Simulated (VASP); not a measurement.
# Mg5Te2 (I4/mmm) in VASP: single point with PBE

Aim: the single point of Mg5Te2 with PBE.

Everything below comes from runs of VASP 6.6.1. Logs are shortened: lines on timing, memory, paths and dates and some standing lists are left out, and cuts for length are marked.

**1. The cell of the first run**

Symmetry: I4/mmm, No. 139, tetragonal system. The conventional cell has a = 9.754 Å, b = 9.754 Å, c = 5.931 Å, α = 90.00°, β = 90.00°, γ = 90.00°. Within 3.7 Å of Mg (site symmetry m2m) lie 1 Te at 2.76 Å and 4 Mg at 2.99 to 3.64 Å. Within 4.9 Å of Mg (site symmetry 4/mmm) lie 8 Mg at 3.64 Å and 4 Te at 4.88 Å. Te (site symmetry mmm) has 2 Mg at 2.76 Å and 2 Te at 2.97 Å within 3.6 Å.

The cell was generated, and may not be a known phase.

**2. Single point, PBE**

Input file INCAR:

```
PREC = Accurate
ENCUT = 600
EDIFF = 1E-6
ISMEAR = 0
SIGMA = 0.2
LREAL = False
LASPH = True
NELM = 120
ALGO = Normal
ISIF = 2
LWAVE = False
LCHARG = False
GGA = PE
NBANDS = 20
GGA_COMPAT = False
```

Input file KPOINTS:

```
Automatic mesh
0
Gamma
  4 4 4
```

Input file POSCAR:

```
Mg5Te2
1.0
   -4.8772131228      4.8772131228      2.9656285491
    4.8772131228     -4.8772131228      2.9656285491
    4.8772131228      4.8772131228     -2.9656285491
Mg Te
5 2
Direct
    0.0000000000      0.7833743191      0.7833743191
    0.0000000000      0.2166256809      0.2166256809
    0.7833743191      0.0000000000      0.7833743191
    0.2166256809      0.0000000000      0.2166256809
    0.5000000000      0.5000000000      0.0000000000
    0.5000000000      0.0000000000      0.5000000000
    0.0000000000      0.5000000000      0.5000000000
```

Potentials or basis: VASP PAW PBE potentials, release 64 (Mg, Te).

Started as:

```bash
> cat potpaw_PBE.64/Mg/POTCAR potpaw_PBE.64/Te/POTCAR > POTCAR
> mpirun -np 1 vasp_std > vasp.out
```

OUTCAR:

```text
PREC = Accurate
   ENCUT = 600
   EDIFF = 1E-6
   ISMEAR = 0
   LREAL = False
   LASPH = True
   NELM = 120
   ISIF = 2
   GGA = PE

 ion  position               nearest neighbor table
   1  0.000  0.783  0.783-   7 2.76   4 2.99   3 2.99   5 3.64   5 3.64
   2  0.000  0.217  0.217-   7 2.76   4 2.99   3 2.99   5 3.64   5 3.64
   3  0.783  0.000  0.783-   6 2.76   2 2.99   1 2.99   5 3.64   5 3.64
   4  0.217  0.000  0.217-   6 2.76   2 2.99   1 2.99   5 3.64   5 3.64
   5  0.500  0.500  0.000-   4 3.64   2 3.64   1 3.64   3 3.64   4 3.64   2 3.64   1 3.64   3 3.64

   6  0.500  0.000  0.500-   3 2.76   4 2.76   7 2.97   7 2.97
   7  0.000  0.500  0.500-   1 2.76   2 2.76   6 2.97   6 2.97

  LATTYP: Found a body centered tetragonal cell.
 ALAT       =     9.7544262456
 C/A-ratio  =     0.6080580189

  Lattice vectors:

 A1 = (  -4.8772131228,   4.8772131228,   2.9656285491)
 A2 = (   4.8772131228,  -4.8772131228,   2.9656285491)
 A3 = (   4.8772131228,   4.8772131228,  -2.9656285491)

Analysis of symmetry for initial positions (statically):
=====================================================================
 Subroutine PRICEL returns:
 Original cell was already a primitive cell.

 Routine SETGRP: Setting up the symmetry group for a
 body centered tetragonal supercell.

 Subroutine GETGRP returns: Found 16 space group operations
 (whereof 16 operations were pure point group operations)
 out of a pool of 16 trial point group operations.

The static configuration has the point symmetry D_4h.

Analysis of symmetry for dynamics (positions and initial velocities):
=====================================================================
 Subroutine PRICEL returns:
 Original cell was already a primitive cell.

 Routine SETGRP: Setting up the symmetry group for a
 body centered tetragonal supercell.

 Subroutine GETGRP returns: Found 16 space group operations
 (whereof 16 operations were pure point group operations)
 out of a pool of 16 trial point group operations.

The dynamic configuration has the point symmetry D_4h.

 Subroutine INISYM returns: Found 16 space group operations
 (whereof 16 operations are pure point group operations),
 and found     1 'primitive' translations

----------------------------------------------------------------------------------------

                                     Primitive cell

  volume of cell :     282.1761

  direct lattice vectors                    reciprocal lattice vectors
    -4.877213123  4.877213123  2.965628549     0.000000000  0.102517562  0.168598323
     4.877213123 -4.877213123  2.965628549     0.102517562  0.000000000  0.168598323
     4.877213123  4.877213123 -2.965628549     0.102517562  0.102517562  0.000000000

  length of vectors
     7.507953675  7.507953675  7.507953675     0.197320159  0.197320159  0.144981727

  position of ions in fractional coordinates (direct lattice)
     0.000000000  0.783374319  0.783374319
     0.000000000  0.216625681  0.216625681
     0.783374319  0.000000000  0.783374319
     0.216625681  0.000000000  0.216625681
     0.500000000  0.500000000  0.000000000
     0.500000000  0.000000000  0.500000000
     0.000000000  0.500000000  0.500000000

  ion indices of the primitive-cell ions
   primitive index   ion index
                 1           1
                 2           2
                 3           3
                 4           4
                 5           5
                 6           6
                 7           7

----------------------------------------------------------------------------------------

 KPOINTS: Automatic mesh

Automatic generation of k-mesh.
 Grid dimensions read from file:
 generate k-points for:    4    4    4

 Generating k-lattice:

  Cartesian coordinates                     Fractional coordinates (reciprocal lattice)
     0.000000000  0.025629391  0.042149581     0.250000000 -0.000000000  0.000000000
     0.025629391  0.000000000  0.042149581    -0.000000000  0.250000000  0.000000000
     0.025629391  0.025629391  0.000000000     0.000000000  0.000000000  0.250000000

  Length of vectors
     0.049330040  0.049330040  0.036245432

  Shift w.r.t. Gamma in fractional coordinates (k-lattice)
     0.000000000  0.000000000  0.000000000

 Subroutine IBZKPT returns following result:
 ===========================================

 Found     13 irreducible k-points:

 Following reciprocal coordinates:
            Coordinates               Weight
  0.000000  0.000000  0.000000      1.000000
  0.250000  0.000000 -0.000000      8.000000
  0.500000  0.000000 -0.000000      4.000000
  0.250000  0.250000 -0.000000      8.000000
  0.500000  0.250000 -0.000000     16.000000
 -0.250000  0.250000  0.000000      4.000000
  0.500000  0.500000 -0.000000      2.000000
  0.250000  0.250000  0.250000      2.000000
 -0.250000  0.250000  0.250000      4.000000
  0.500000  0.500000  0.250000      4.000000
 -0.250000  0.500000  0.250000      8.000000
 -0.250000 -0.250000  0.250000      2.000000
  0.500000  0.500000  0.500000      1.000000
   k-points           NKPTS =     13   k-points in BZ     NKDIM =     13   number of bands    NBANDS=     20
   number of dos      NEDOS =    301   number of ions     NIONS =      7
   total plane-waves  NPLWV = 216000
   dimension x,y,z NGX =    60 NGY =   60 NGZ =   60
   dimension x,y,z NGXF=   120 NGYF=  120 NGZF=  120
   ions per type =               5   2
   NGX,Y,Z   is equivalent  to a cutoff of  13.29, 13.29, 13.29 a.u.
   NGXF,Y,Z  is equivalent  to a cutoff of  26.57, 26.57, 26.57 a.u.
 SYSTEM =  unknown system
   PREC   = accura    normal or accurate (medium, high low for compatibility)
   ISTART =      0    job   : 0-new  1-cont  2-samecut
   ICHARG =      2    charge: 1-file 2-atom 10-const
   ISPIN  =      1    spin polarized calculation?
   LNONCOLLINEAR =      F non collinear calculations
   LSORBIT =      F    spin-orbit coupling
   LASPH  =      T    aspherical Exc in radial PAW
   ENCUT  =  600.0 eV  44.10 Ry    6.64 a.u.  15.00 15.00 15.00*2*pi/ulx,y,z
   NELM   =    120;   NELMIN=  2; NELMDL= -5     # of ELM steps
   EDIFF  = 0.1E-05   stopping-criterion for ELM
   LREAL  =      F    real-space projection
   EDIFFG = 0.1E-04   stopping-criterion for IOM
   NSW    =      0    number of steps for IOM
   IBRION =     -1    ionic relax: 0-MD 1-quasi-New 2-CG
   NFREE  =      0    steps in history (QN), initial steepest desc. (CG)
   ISIF   =      2    stress and relaxation
   ISYM   =      2    0-nonsym 1-usesym 2-fastsym
   POTIM  = 0.5000    time-step for ionic-motion
   TEBEG  =    0.0;   TEEND  =   0.0 temperature during run
   PSTRESS=    0.0 pullay stress
   NELECT =      22.0000    total number of electrons
   NUPDOWN=      -1.0000    fix difference up-down
   EMIN   =  10.00;   EMAX   =-10.00  energy-range for DOS
   EFERMI =   0.00;   METHOD = LEGACY
   ISMEAR =     0;   SIGMA  =   0.20  broadening in eV -4-tet -1-fermi 0-gaus
   EFERMI_NEDOS =   21; number of points for ismear=-14 and -15
   IALGO  =     38    algorithm
   IMIX   =      4    mixing-type and parameters
     AMIX     =   0.40;   BMIX     =  1.00
     AMIX_MAG =   1.60;   BMIX_MAG =  1.00
  volume/ion in A,a.u.               =      40.31       272.03
  Fermi-wavevector in a.u.,A,eV,Ry     =   0.699373  1.321624  6.654921  0.489123
  Thomas-Fermi vector in A             =   1.783234
   LORBIT       =      0    0 simple, 1 ext, 2 COOP (PROOUT), +10 PAW based schemes
   GGA     = PE    functional components
   LHFCALC =     F    Hartree Fock is set to
   AEXX    =    0.0000 exact exchange contribution
   IVDW    =     0    specifies the selected vdW correction
   LEPSILON=     F    determine dielectric tensor
   LRPA    =     F    only Hartree local field effects (RPA)
 non-spin polarized calculation
 Gauss-broadening in eV      SIGMA  =   0.20
  energy-cutoff  :      600.00
  volume of cell :      282.18
 maximum number of plane-waves:      9448
   NGX = 29   NGY = 29   NGZ = 29

 number of electron      22.0000000 magnetization

 Free energy of the ion-electron system (eV)
  ---------------------------------------------------
  ext. energy  EPLUGINS =         0.00000000
  ---------------------------------------------------
  free energy    TOTEN  =       -12.44225679 eV

  energy without entropy =      -12.41753411  energy(sigma->0) =      -12.42989545

 E-fermi :   1.2852     XC(G=0):  -6.9926

 val. band max:        1.2618559951   @ k =   0.0000   0.0000   0.0000
 cond. band min:       1.4058085303   @ k =   0.5000   0.5000  -0.0000
 fundamental gap:      0.1439525352
 Fermi energy:         1.2852247170

 k-point     1 :       0.0000    0.0000    0.0000
  band No.  band energies     occupation
      1     -10.8750      2.00000
      2      -8.1214      2.00000
      3      -3.7697      2.00000
      4      -2.8268      2.00000
      5      -2.7611      2.00000
      6      -2.7611      2.00000
[... 12 lines left out ...]
     19       4.8159      0.00000
     20       5.6452      0.00000

 k-point     2 :       0.2500    0.0000   -0.0000
  band No.  band energies     occupation
      1     -10.6250      2.00000
      2      -8.8292      2.00000
      3      -2.9534      2.00000
      4      -2.6337      2.00000
      5      -2.4989      2.00000
      6      -2.1081      2.00000
[... 12 lines left out ...]
     19       5.1230      0.00000
     20       5.2945      0.00000

 k-point     3 :       0.5000    0.0000   -0.0000
  band No.  band energies     occupation
      1      -9.8977      2.00000
      2      -9.8975      2.00000
      3      -2.7960      2.00000
      4      -2.4553      2.00000
      5      -1.4323      2.00000
      6      -1.3852      2.00000
[... 12 lines left out ...]
     19       5.1414      0.00000
     20       5.4662      0.00000

 k-point     4 :       0.2500    0.2500   -0.0000
  band No.  band energies     occupation
      1      -9.8997      2.00000
      2      -9.8954      2.00000
      3      -2.8411      2.00000
      4      -2.3501      2.00000
      5      -1.5854      2.00000
      6      -1.3671      2.00000
[... 12 lines left out ...]
     19       5.2413      0.00000
     20       5.3630      0.00000

 k-point     5 :       0.5000    0.2500   -0.0000
  band No.  band energies     occupation
      1     -10.6217      2.00000
      2      -8.8320      2.00000
      3      -3.2193      2.00000
      4      -2.5603      2.00000
      5      -2.5055      2.00000
      6      -1.6401      2.00000
[... 12 lines left out ...]
     19       4.8939      0.00000
     20       5.1522      0.00000

 k-point     6 :      -0.2500    0.2500    0.0000
  band No.  band energies     occupation
      1     -10.8727      2.00000
      2      -8.1233      2.00000
      3      -3.7737      2.00000
      4      -3.3049      2.00000
      5      -2.7064      2.00000
      6      -2.1178      2.00000
[... 12 lines left out ...]
     19       4.7728      0.00000
     20       5.3433      0.00000

 k-point     7 :       0.5000    0.5000   -0.0000
  band No.  band energies     occupation
      1     -10.8704      2.00000
      2      -8.1251      2.00000
      3      -3.7776      2.00000
      4      -3.4951      2.00000
      5      -2.6468      2.00000
      6      -1.6330      2.00000
[... 12 lines left out ...]
     19       4.8482      0.00000
     20       4.8731      0.00000

 k-point     8 :       0.2500    0.2500    0.2500
  band No.  band energies     occupation
      1      -9.8974      2.00000
      2      -9.8974      2.00000
      3      -3.0202      2.00000
      4      -2.2212      2.00000
      5      -1.5524      2.00000
      6      -1.0407      2.00000
[... 12 lines left out ...]
     19       5.5020      0.00000
     20       5.8378      0.00000

 k-point     9 :      -0.2500    0.2500    0.2500
  band No.  band energies     occupation
      1     -10.8705      2.00000
      2      -8.1253      2.00000
      3      -3.7780      2.00000
      4      -3.2792      2.00000
      5      -2.8837      2.00000
      6      -1.9830      2.00000
[... 12 lines left out ...]
     19       4.7134      0.00000
     20       4.7633      0.00000

 k-point    10 :       0.5000    0.5000    0.2500
  band No.  band energies     occupation
      1     -10.8683      2.00000
      2      -8.1273      2.00000
      3      -3.7823      2.00000
      4      -3.3314      2.00000
      5      -2.8425      2.00000
      6      -2.0827      2.00000
[... 12 lines left out ...]
     19       4.5180      0.00000
     20       5.1070      0.00000

 k-point    11 :      -0.2500    0.5000    0.2500
  band No.  band energies     occupation
      1     -10.6188      2.00000
      2      -8.8351      2.00000
      3      -2.9935      2.00000
      4      -2.7783      2.00000
      5      -2.5154      2.00000
      6      -2.0767      2.00000
[... 12 lines left out ...]
     19       4.6943      0.00000
     20       5.3507      0.00000

 k-point    12 :      -0.2500   -0.2500    0.2500
  band No.  band energies     occupation
      1      -9.9020      2.00000
      2      -9.8934      2.00000
      3      -2.4611      2.00000
      4      -2.4611      2.00000
      5      -2.1571      2.00000
      6      -0.9663      2.00000
[... 12 lines left out ...]
     19       5.4082      0.00000
     20       5.9007      0.00000

 k-point    13 :       0.5000    0.5000    0.5000
  band No.  band energies     occupation
      1     -10.8662      2.00000
      2      -8.1295      2.00000
      3      -3.7871      2.00000
      4      -2.9957      2.00000
      5      -2.9957      2.00000
      6      -2.6269      2.00000
[... 12 lines left out ...]
     19       5.0722      0.00000
     20       5.0722      0.00000

------------------------ aborting loop because EDIFF is reached ----------------------------------------

  FORCE on cell =-STRESS in cart. coord.  units (eV):
  Direction    XX          YY          ZZ          XY          YZ          ZX
  --------------------------------------------------------------------------------------
  -------------------------------------------------------------------------------------
  Total        0.1856156      0.1856156     -0.0905126      0.0000000      0.0000000      0.0000000
  in kB        1.0539133      1.0539133     -0.5139246      0.0000000      0.0000000      0.0000000
  external PRESSURE =       0.5313006 kB  Pullay stress =       0.0000000 kB

 VOLUME and BASIS-vectors are now :
 -----------------------------------------------------------------------------
  energy-cutoff  :      600.00
  volume of cell :      282.18
      direct lattice vectors                 reciprocal lattice vectors
    -4.877213123  4.877213123  2.965628549     0.000000000  0.102517562  0.168598323
     4.877213123 -4.877213123  2.965628549     0.102517562  0.000000000  0.168598323
     4.877213123  4.877213123 -2.965628549     0.102517562  0.102517562  0.000000000

 POSITION                                       TOTAL-FORCE (eV/Angst)
 -----------------------------------------------------------------------------------
      7.64137      0.00000      0.00000         0.078004      0.000000      0.000000
      2.11306      0.00000      0.00000        -0.078004      0.000000      0.000000
      0.00000      7.64137      0.00000        -0.000000      0.078004      0.000000
      0.00000      2.11306      0.00000        -0.000000     -0.078004      0.000000
      0.00000      0.00000      2.96563        -0.000000      0.000000      0.000000
      0.00000      4.87721      0.00000         0.000000      0.000000     -0.000000
      4.87721      0.00000      0.00000        -0.000000      0.000000     -0.000000
 -----------------------------------------------------------------------------------
    total drift:                                0.000000      0.000000      0.000000

  FREE ENERGIE OF THE ION-ELECTRON SYSTEM (eV)
  ---------------------------------------------------
  free  energy   TOTEN  =       -12.4422567902 eV

  energy  without entropy=      -12.4175341060  energy(sigma->0) =      -12.42989545
```

Run time: 2.4 min. Hardware: 1 thread of Intel Xeon 8481C, shared host; peak memory 0.51 GiB.

Results:

```
Free energy            : -12.4423 eV
Pressure               : 0.1 GPa
Largest force          : 0.078 eV/Å
Band gap on the k mesh : zero (bands 11 and 12 overlap by 1.31 eV)
```

Forces on the atoms (eV/Å):
```
Mg   0.078  0.000  0.000
Mg  -0.078  0.000  0.000
Mg   0.000  0.078  0.000
Mg   0.000 -0.078  0.000
Mg   0.000  0.000  0.000
Te   0.000  0.000  0.000
Te   0.000  0.000  0.000
```

Stress tensor (GPa, compression positive):
```
 0.11  0.00  0.00
 0.00  0.11  0.00
 0.00  0.00 -0.05
```

Levels at points of the mesh, in eV from the Fermi level:
| k point | band 7 | band 8 | band 9 | band 10 | band 11 | band 12 | band 13 | band 14 | band 15 | band 16 |
| --- | --- | --- | --- | --- | --- | --- | --- | --- | --- | --- |
| (0.00, 0.00, 0.00) | -1.21 | -1.21 | -0.32 | -0.32 | -0.02 | 0.36 | 0.44 | 1.23 | 1.45 | 1.80 |
| (0.50, 0.00, 0.00) | -2.26 | -1.65 | -1.09 | -1.07 | -1.01 | -0.17 | 0.66 | 1.02 | 1.74 | 1.98 |
| (0.50, 0.50, 0.00) | -1.85 | -1.30 | -1.17 | -1.01 | 0.12 | 0.81 | 1.37 | 2.55 | 2.63 | 2.79 |
| (0.50, 0.50, 0.50) | -1.08 | -1.08 | -0.53 | -0.53 | 0.21 | 0.31 | 1.10 | 2.01 | 2.45 | 2.45 |

Caveat: spin-orbit coupling is left out, which moves the levels of the heavy elements.

The gap in the log of VASP goes by the Fermi energy; the results here count the filled bands.